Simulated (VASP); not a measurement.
A run of VASP 6.6.1 is set up as follows.

INCAR

```
PREC = Accurate ; ENCUT = 600
EDIFF = 1E-6 ; ISMEAR = 0
SIGMA = 0.01 ; LREAL = False
LASPH = True ; NELM = 120
ALGO = Normal ; ISIF = 2
LWAVE = False ; LCHARG = False
GGA = PE ; NBANDS = 28
GGA_COMPAT = False
```

File KPOINTS:

```
regular mesh
0
Gamma
  6 6 5
```

POSCAR

```
SnO
1.0
    3.7986000000      0.0000000000      0.0000000000
    0.0000000000      3.7986000000      0.0000000000
    0.0000000000      0.0000000000      4.8408000000
Sn O
2 2
Direct
    0.5000000000      0.0000000000      0.2369000000
    0.0000000000      0.5000000000      0.7631000000
    0.0000000000      0.0000000000      0.0000000000
    0.5000000000      0.5000000000      0.0000000000
```

Potentials or basis: VASP PAW PBE potentials, release 64 (Sn_d, O).

Run with:

```bash
$ cat potpaw_PBE.64/Sn_d/POTCAR potpaw_PBE.64/O/POTCAR > POTCAR
$ mpirun -np 1 vasp_std > vasp.out
```

Task: Predict the band gap on the k mesh.

Result: 0.07 eV (least direct gap 1.98 eV).

Task: What does it give for the pressure?

Result: 5.0 GPa.

Task: What does it give for the largest force?

Result: 0.579 eV/Å.

Forces in eV/Å, atoms in the order of the input:
```
Sn   0.000  0.000  0.579
Sn   0.000  0.000 -0.579
O    0.000  0.000  0.000
O    0.000  0.000  0.000
```

Caveat: the cell stands under pressure; semilocal functionals underestimate gaps, and a narrow one can read as zero; spin-orbit coupling is left out, which moves the levels of the heavy elements. A k mesh can miss the band edges.

Time and hardware: the PBE single point behind this (4 atoms in its input) took 36 s of wall time on one MPI rank of Intel Xeon 8481C. The host was shared with other jobs.
